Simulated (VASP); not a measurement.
Set up this calculation in VASP 6.6.1, as the native input.

* Task: electric field gradients
* Functional: PBE
* Potentials or basis: VASP PAW PBE potentials, release 64 (Zn)
* Cutoff: 520 eV
* k mesh: 18 × 18 × 8
* Occupations: fermi-dirac, width 0.03 eV
* Spin: no spin polarisation
* Dipole correction: no
* Further INCAR settings: ALGO = Normal; EDIFF = 1e-08; NBANDS = 19

The structure of Zn lies in POSCAR:

```
Zn
1.0
    2.6103991554      0.0000000000      0.0000000000
   -1.3051995777      2.2606719826      0.0000000000
    0.0000000000      0.0000000000      4.8457186040
Zn
2
Direct
    0.3333333333      0.6666666667      0.2500000000
    0.6666666667      0.3333333333      0.7500000000
```

One way to write it, as run:

INCAR

```
ALGO = Normal
EDIFF = 1E-8
ENCUT = 520
GGA = PE
ISIF = 2
ISMEAR = -1
LASPH = True
LCHARG = False
LEFG = True
LREAL = False
LWAVE = False
NBANDS = 19
NELM = 60
PREC = Accurate
SIGMA = 0.03
```

KPOINTS

```
k-points
0
Gamma
  18 18 8
```

Potentials or basis: VASP PAW PBE potentials, release 64 (Zn).

Command:

```console
$ cat potpaw_PBE.64/Zn/POTCAR > POTCAR
$ mpirun -np 1 vasp_std > vasp.out
```

It gave:

```json
{"Pressure": "5.3 GPa", "Band gap on the k mesh": "zero (bands 12 and 13 overlap by 4.65 eV)", "Largest electric field gradient by atom": "Zn +39.3 V/Å²"}
```

Caveat: the cell stands under pressure; without QUAD_EFG the Cq values of the log hold for a quadrupole moment of 1 mb, not for the nuclei.

Run time: 76 s on 1 thread of Intel(R) Xeon(R) Platinum 8259CL CPU @ 2.50GHz (Skylake/Cascade Lake), with other jobs on the host, peak memory 0.2 GiB.
